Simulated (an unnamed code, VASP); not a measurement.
**Li2O in VASP and in the unnamed code**

```xyz
3
Lattice="0.0000 2.3384 2.3384 2.3095 0.0289 2.3095 2.3095 2.3095 0.0289" Properties=species:S:1:pos:R:3 pbc="T T T"
Li    1.1547    1.1692    1.1692
Li    3.4642    3.5076    3.5076
O     0.0000    0.0000    0.0000
```

Change from the starting cell: strain +0.0250 x Voigt [0, 0, 0, 1, 0, 0], atoms carried along.

Alike in both runs: task single point; functional PBE; k mesh 8 × 8 × 8; occupations gaussian, width 0.05 eV; no spin polarisation.

|  | VASP | unnamed code |
| --- | --- | --- |
| version | VASP 6.6.1 | unnamed code |
| potentials or method | VASP PAW PBE potentials, release 64 (Li_sv, O), cutoff 750 eV | scalar-relativistic, plane waves, PAW |
| valence electrons in the cell | 12 | 12 |

```csv
,VASP,unnamed code,unnamed code less VASP
gap on the k mesh at the Fermi level (eV),4.95,4.96,+0.012
least direct gap on the mesh (eV),5.23,5.23,-0.001
pressure (GPa),0.1,0.4,+0.33
"traceless stress, the component that is largest in VASP (GPa)",-1.42,-1.40,+0.022
```

How long it took:

- unnamed code: 2 s of wall time on 1 thread of an Arm Neoverse V1, started by `dft run input.yaml --threads 1 --pin off --max-ram 2560MiB --backend cpu --events-out ev --progress --plain --runs-dir out`.

Each run was timed once on a host shared with other jobs, which can slow it. A time includes anything else that the run computed. The unnamed code was a development build. These times show the scale of the cost.
